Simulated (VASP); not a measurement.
# ZrGeSe (P4/nmm) in VASP: single point with LDA

Aim: the single point of ZrGeSe with LDA.

Everything below comes from runs of VASP 6.6.1. Logs are shortened: lines on timing, memory, paths and dates and some standing lists are left out, and cuts for length are marked.

**1. The cell of the first run**

It takes space group P4/nmm (No. 129, tetragonal). Conventional cell: a = 3.690 Å, b = 3.690 Å, c = 8.240 Å, α = 90.00°, β = 90.00°, γ = 90.00°. Zr (site symmetry 4mm) has 5 Se at 2.77 to 2.88 Å and 4 Ge at 2.88 Å and 4 Zr at 3.69 Å within 3.7 Å. Within 3.4 Å of Ge (site symmetry -4m2) lie 4 Ge at 2.61 Å and 4 Zr at 2.88 Å. Se (site symmetry 4mm) has 5 Zr at 2.77 to 2.88 Å and 8 Se at 3.25 to 3.69 Å and 4 Ge at 3.65 Å within 3.7 Å.

**2. Single point, LDA**

INCAR reads:

```
PREC = Accurate
ENCUT = 500
EDIFF = 1E-6
ISMEAR = 1
SIGMA = 0.1
LREAL = F
LASPH = T
NELM = 120
ALGO = Normal
ISIF = 2
LWAVE = F
LCHARG = F
NBANDS = 41
GGA_COMPAT = F
```

KPOINTS reads:

```
Automatic mesh
0
Gamma
  8 8 4
```

POSCAR reads:

```
ZrGeSe
1.0
    3.6900000000      0.0000000000      0.0000000000
    0.0000000000      3.6900000000      0.0000000000
    0.0000000000      0.0000000000      8.2400000000
Zr Ge Se
2 2 2
Direct
    1.0000000000      0.5000000000      0.2680000000
    0.5000000000      0.0000000000      0.7320000000
    1.0000000000      0.0000000000      0.0000000000
    0.5000000000      0.5000000000      0.0000000000
    1.0000000000      0.5000000000      0.6180000000
    0.5000000000      0.0000000000      0.3820000000
```

Potentials or basis: VASP PAW LDA potentials, release 64 (Zr_sv, Ge_d, Se).

Run with:

```
$ cat potpaw_LDA.64/Zr_sv/POTCAR potpaw_LDA.64/Ge_d/POTCAR potpaw_LDA.64/Se/POTCAR > POTCAR
$ mpirun -np 1 vasp_std > vasp.out
```

OUTCAR:

```text
PREC = Accurate
   ENCUT = 500
   EDIFF = 1E-6
   ISMEAR = 1
   LREAL = F
   LASPH = T
   NELM = 120
   ISIF = 2

 ion  position               nearest neighbor table
   1  0.000  0.500  0.268-   6 2.77   6 2.77   6 2.77   6 2.77   4 2.88   4 2.88   3 2.88   3 2.88
                             5 2.88
   2  0.500  0.000  0.732-   5 2.77   5 2.77   5 2.77   5 2.77   4 2.88   3 2.88   3 2.88   4 2.88
                             6 2.88
   3  0.000  0.000  0.000-   4 2.61   4 2.61   4 2.61   4 2.61   2 2.88   2 2.88   1 2.88   1 2.88

   4  0.500  0.500  0.000-   3 2.61   3 2.61   3 2.61   3 2.61   2 2.88   1 2.88   1 2.88   2 2.88

   5  0.000  0.500  0.618-   2 2.77   2 2.77   2 2.77   2 2.77   1 2.88
   6  0.500  0.000  0.382-   1 2.77   1 2.77   1 2.77   1 2.77   2 2.88

  LATTYP: Found a simple tetragonal cell.
 ALAT       =     3.6900000000
 C/A-ratio  =     2.2330623306

  Lattice vectors:

 A1 = (   3.6900000000,   0.0000000000,   0.0000000000)
 A2 = (   0.0000000000,   3.6900000000,   0.0000000000)
 A3 = (   0.0000000000,   0.0000000000,   8.2400000000)

Analysis of symmetry for initial positions (statically):
=====================================================================
 Subroutine PRICEL returns:
 Original cell was already a primitive cell.

 Routine SETGRP: Setting up the symmetry group for a
 simple tetragonal supercell.

 Subroutine GETGRP returns: Found 16 space group operations
 (whereof  8 operations were pure point group operations)
 out of a pool of 16 trial point group operations.

The static configuration has the point symmetry D_2d.
 The point group associated with its full space group is D_4h.

Analysis of symmetry for dynamics (positions and initial velocities):
=====================================================================
 Subroutine PRICEL returns:
 Original cell was already a primitive cell.

 Routine SETGRP: Setting up the symmetry group for a
 simple tetragonal supercell.

 Subroutine GETGRP returns: Found 16 space group operations
 (whereof  8 operations were pure point group operations)
 out of a pool of 16 trial point group operations.

The dynamic configuration has the point symmetry D_2d.
 The point group associated with its full space group is D_4h.

 Subroutine INISYM returns: Found 16 space group operations
 (whereof  8 operations are pure point group operations),
 and found     1 'primitive' translations

----------------------------------------------------------------------------------------

                                     Primitive cell

  volume of cell :     112.1967

  direct lattice vectors                    reciprocal lattice vectors
     3.690000000  0.000000000  0.000000000     0.271002710  0.000000000  0.000000000
     0.000000000  3.690000000  0.000000000     0.000000000  0.271002710  0.000000000
     0.000000000  0.000000000  8.240000000     0.000000000  0.000000000  0.121359223

  length of vectors
     3.690000000  3.690000000  8.240000000     0.271002710  0.271002710  0.121359223

  position of ions in fractional coordinates (direct lattice)
     0.000000000  0.500000000  0.268000000
     0.500000000  0.000000000  0.732000000
     0.000000000  0.000000000  0.000000000
     0.500000000  0.500000000  0.000000000
     0.000000000  0.500000000  0.618000000
     0.500000000  0.000000000  0.382000000

  ion indices of the primitive-cell ions
   primitive index   ion index
                 1           1
                 2           2
                 3           3
                 4           4
                 5           5
                 6           6

----------------------------------------------------------------------------------------

 KPOINTS: Automatic mesh

Automatic generation of k-mesh.
 Grid dimensions read from file:
 generate k-points for:    8    8    4

 Generating k-lattice:

  Cartesian coordinates                     Fractional coordinates (reciprocal lattice)
     0.033875339  0.000000000  0.000000000     0.125000000  0.000000000  0.000000000
     0.000000000  0.033875339  0.000000000     0.000000000  0.125000000  0.000000000
     0.000000000  0.000000000  0.030339806     0.000000000  0.000000000  0.250000000

  Length of vectors
     0.033875339  0.033875339  0.030339806

  Shift w.r.t. Gamma in fractional coordinates (k-lattice)
     0.000000000  0.000000000  0.000000000

 Subroutine IBZKPT returns following result:
 ===========================================

 Found     45 irreducible k-points:

 Following reciprocal coordinates:
            Coordinates               Weight
  0.000000  0.000000  0.000000      1.000000
  0.125000  0.000000  0.000000      4.000000
  0.250000  0.000000  0.000000      4.000000
  0.375000  0.000000  0.000000      4.000000
  0.500000  0.000000  0.000000      2.000000
  0.125000  0.125000  0.000000      4.000000
[... 16 lines left out ...]
  0.375000  0.125000  0.250000     16.000000
  0.500000  0.125000  0.250000      8.000000
 [... further k-points ...]
   k-points           NKPTS =     45   k-points in BZ     NKDIM =     45   number of bands    NBANDS=     41
   number of dos      NEDOS =    301   number of ions     NIONS =      6
   total plane-waves  NPLWV =  47040
   dimension x,y,z NGX =    28 NGY =   28 NGZ =   60
   dimension x,y,z NGXF=    56 NGYF=   56 NGZF=  120
   ions per type =               2   2   2
   NGX,Y,Z   is equivalent  to a cutoff of  12.61, 12.61, 12.11 a.u.
   NGXF,Y,Z  is equivalent  to a cutoff of  25.23, 25.23, 24.21 a.u.
 SYSTEM =  unknown system
   PREC   = accura    normal or accurate (medium, high low for compatibility)
   ISTART =      0    job   : 0-new  1-cont  2-samecut
   ICHARG =      2    charge: 1-file 2-atom 10-const
   ISPIN  =      1    spin polarized calculation?
   LNONCOLLINEAR =      F non collinear calculations
   LSORBIT =      F    spin-orbit coupling
   LASPH  =      T    aspherical Exc in radial PAW
   ENCUT  =  500.0 eV  36.75 Ry    6.06 a.u.   6.73  6.73 15.02*2*pi/ulx,y,z
   NELM   =    120;   NELMIN=  2; NELMDL= -5     # of ELM steps
   EDIFF  = 0.1E-05   stopping-criterion for ELM
   LREAL  =      F    real-space projection
   EDIFFG = 0.1E-04   stopping-criterion for IOM
   NSW    =      0    number of steps for IOM
   IBRION =     -1    ionic relax: 0-MD 1-quasi-New 2-CG
   NFREE  =      0    steps in history (QN), initial steepest desc. (CG)
   ISIF   =      2    stress and relaxation
   ISYM   =      2    0-nonsym 1-usesym 2-fastsym
   POTIM  = 0.5000    time-step for ionic-motion
   TEBEG  =    0.0;   TEEND  =   0.0 temperature during run
   PSTRESS=    0.0 pullay stress
   NELECT =      64.0000    total number of electrons
   NUPDOWN=      -1.0000    fix difference up-down
   EMIN   =  10.00;   EMAX   =-10.00  energy-range for DOS
   EFERMI =   0.00;   METHOD = LEGACY
   ISMEAR =     1;   SIGMA  =   0.10  broadening in eV -4-tet -1-fermi 0-gaus
   EFERMI_NEDOS =   21; number of points for ismear=-14 and -15
   IALGO  =     38    algorithm
   IMIX   =      4    mixing-type and parameters
     AMIX     =   0.40;   BMIX     =  1.00
     AMIX_MAG =   1.60;   BMIX_MAG =  1.00
  volume/ion in A,a.u.               =      18.70       126.19
  Fermi-wavevector in a.u.,A,eV,Ry     =   1.357714  2.565707 25.080793  1.843386
  Thomas-Fermi vector in A             =   2.484609
   LORBIT       =      0    0 simple, 1 ext, 2 COOP (PROOUT), +10 PAW based schemes
   GGA     = CA    functional components
   LHFCALC =     F    Hartree Fock is set to
   AEXX    =    0.0000 exact exchange contribution
   IVDW    =     0    specifies the selected vdW correction
   LEPSILON=     F    determine dielectric tensor
   LRPA    =     F    only Hartree local field effects (RPA)
 non-spin polarized calculation
 Methfessel and Paxton  Order N= 1 SIGMA  =   0.10
  energy-cutoff  :      500.00
  volume of cell :      112.20
 maximum number of plane-waves:      2920
 NGX is ok and might be reduce to    28

 number of electron      64.0000005 magnetization

 Free energy of the ion-electron system (eV)
  ---------------------------------------------------
  ext. energy  EPLUGINS =         0.00000000
  ---------------------------------------------------
  free energy    TOTEN  =       -44.24545496 eV

  energy without entropy =      -44.24845978  energy(sigma->0) =      -44.24645657

 E-fermi :   8.7463     XC(G=0): -11.6365

 val. band max:        8.6602810828   @ k =   0.0000   0.0000   0.5000
 cond. band min:       8.8205371708   @ k =   0.1250   0.0000   0.0000
 fundamental gap:      0.1602560880
 Fermi energy:         8.7462869659

 k-point     1 :       0.0000    0.0000    0.0000
  band No.  band energies     occupation
      1     -40.6873      2.00000
      2     -40.6861      2.00000
      3     -18.9316      2.00000
      4     -18.8873      2.00000
      5     -18.8483      2.00000
      6     -18.8483      2.00000
[... 33 lines left out ...]
     40      12.4162      0.00000
     41      12.4169      0.00000

 k-point     2 :       0.1250    0.0000    0.0000
  band No.  band energies     occupation
      1     -40.6859      2.00000
      2     -40.6848      2.00000
      3     -18.9280      2.00000
      4     -18.8860      2.00000
      5     -18.8744      2.00000
      6     -18.8721      2.00000
[... 33 lines left out ...]
     40      11.9570      0.00000
     41      12.4817      0.00000

 k-point     3 :       0.2500    0.0000    0.0000
  band No.  band energies     occupation
      1     -40.6826      2.00000
      2     -40.6817      2.00000
      3     -18.9422      2.00000
      4     -18.9369      2.00000
      5     -18.9088      2.00000
      6     -18.8835      2.00000
[... 33 lines left out ...]
     40      11.8251      0.00000
     41      12.4971      0.00000

 k-point     4 :       0.3750    0.0000    0.0000
  band No.  band energies     occupation
      1     -40.6791      2.00000
      2     -40.6787      2.00000
      3     -19.0000      2.00000
      4     -18.9986      2.00000
      5     -18.8984      2.00000
      6     -18.8831      2.00000
[... 825 lines left out ...]
     40      11.8429      0.00000
     41      12.5029      0.00000

 k-point    23 :       0.3750    0.1250    0.2500
  band No.  band energies     occupation
      1     -40.6778      2.00000
      2     -40.6774      2.00000
      3     -18.9947      2.00000
      4     -18.9937      2.00000
      5     -18.8939      2.00000
      6     -18.8824      2.00000
[... 33 lines left out ...]
     40      12.1260      0.00000
     41      12.5092      0.00000

 k-point    24 :       0.5000    0.1250    0.2500
  band No.  band energies     occupation
      1     -40.6763      2.00000
      2     -40.6763      2.00000
      3     -19.0188      2.00000
      4     -19.0188      2.00000
      5     -18.8854      2.00000
      6     -18.8854      2.00000
[... 33 lines left out ...]
     40      11.7039      0.00000
     41      12.8528      0.00000

 [... further k-points ...]

------------------------ aborting loop because EDIFF is reached ----------------------------------------

  FORCE on cell =-STRESS in cart. coord.  units (eV):
  Direction    XX          YY          ZZ          XY          YZ          ZX
  --------------------------------------------------------------------------------------
  -------------------------------------------------------------------------------------
  Total       -1.8728114     -1.8728114     -2.1430957      0.0000000     -0.0000000      0.0000000
  in kB      -26.7438971    -26.7438971    -30.6035782      0.0000000     -0.0000000      0.0000000
  external PRESSURE =     -28.0304575 kB  Pullay stress =       0.0000000 kB

 VOLUME and BASIS-vectors are now :
 -----------------------------------------------------------------------------
  energy-cutoff  :      500.00
  volume of cell :      112.20
      direct lattice vectors                 reciprocal lattice vectors
     3.690000000  0.000000000  0.000000000     0.271002710  0.000000000  0.000000000
     0.000000000  3.690000000  0.000000000     0.000000000  0.271002710  0.000000000
     0.000000000  0.000000000  8.240000000     0.000000000  0.000000000  0.121359223

 POSITION                                       TOTAL-FORCE (eV/Angst)
 -----------------------------------------------------------------------------------
      0.00000      1.84500      2.20832         0.000000     -0.000000     -0.516519
      1.84500      0.00000      6.03168         0.000000      0.000000      0.516519
      0.00000      0.00000      0.00000         0.000000     -0.000000      0.000000
      1.84500      1.84500      0.00000        -0.000000      0.000000      0.000000
      0.00000      1.84500      5.09232         0.000000      0.000000      0.094250
      1.84500      0.00000      3.14768         0.000000      0.000000     -0.094250
 -----------------------------------------------------------------------------------
    total drift:                                0.000000      0.000000      0.000000

  FREE ENERGIE OF THE ION-ELECTRON SYSTEM (eV)
  ---------------------------------------------------
  free  energy   TOTEN  =       -44.2454549553 eV

  energy  without entropy=      -44.2484597845  energy(sigma->0) =      -44.24645657
```

Wall time 2.7 min (1 thread of Intel Xeon Platinum 8259CL at 2.50GHz (Skylake/Cascade Lake), shared host); peak memory 0.29 GiB.

What came out:

```
Free energy            : -44.2455 eV
Pressure               : -2.8 GPa
Largest force          : 0.517 eV/Å
Band gap on the k mesh : zero (bands 32 and 33 overlap by 0.76 eV)
```

Forces in eV/Å, atoms in the order of the input:
```
Zr   0.000  0.000 -0.517
Zr   0.000  0.000  0.517
Ge   0.000  0.000  0.000
Ge   0.000  0.000  0.000
Se   0.000  0.000  0.094
Se   0.000  0.000 -0.094
```

The gap in the log of VASP goes by the Fermi energy; the results here count the filled bands.